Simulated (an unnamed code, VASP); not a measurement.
# ZrTe3Pd in VASP and in the unnamed code

```
Zr Te Pd
1.0
     4.08974    2.36121    4.15596
    -4.08974    2.36121    4.15596
     0.00000   -4.72243    4.15596
Zr Te Pd
2 6 2
Direct
  0.75000 0.75000 0.75000
  0.25000 0.25000 0.25000
  0.38147 0.75000 0.11853
  0.75000 0.11853 0.38147
  0.11853 0.38147 0.75000
  0.25000 0.88147 0.61853
  0.88147 0.61853 0.25000
  0.61853 0.25000 0.88147
  0.50000 0.50000 0.50000
  0.00000 0.00000 0.00000
```

Change from the starting cell: species swapped into the LiOsO3 type (R-3c, No. 167).

Alike in both runs: task single point; functional PBE; k mesh 3 × 3 × 3; occupations gaussian, width 0.1 eV; collinear spin.

```csv
,VASP,unnamed code
version,VASP 6.6.1,unnamed code
potentials or method,"VASP PAW PBE potentials, release 64 (Zr_sv, Te, Pd)","scalar-relativistic, plane waves, PAW"
plane-wave cutoff (eV),500,420
valence electrons in the cell,80,156
```

|  | VASP | unnamed code | unnamed code less VASP |
| --- | --- | --- | --- |
| gap on the k mesh at the Fermi level (eV) | none | none | - |
| pressure (GPa) | -0.2 | -0.1 | +0.06 |
| rms of the force components (eV/Å) | 0.017 | 0.014 | -0.0029 |
| net moment per atom (μB) | 0.00 | 0.00 | 0.000 |

Atom by atom the forces differ by 0.003 eV/Å (rms over components). A gap of «none» marks a metal or a gap that the smearing closes. VASP's potentials hold 80 valence electrons a cell and the unnamed code's 156, so a difference there can come from the potentials and not from the codes. The unnamed code's warnings: seeded moment not kept.

Spin-orbit coupling is off throughout.

Cost of the runs:

- unnamed code: 32 s of wall time on 1 thread of an Intel Xeon at 2.7 GHz, started by `dft run input.yaml --threads 1 --pin off --max-ram 2560MiB --backend cpu --events-out ev --progress --plain --runs-dir out`.

Each time is that of a single run on a host shared with other jobs, which can slow it. A run may also have computed things that aren't shown. The unnamed code was a development build. These times show the scale of the cost.
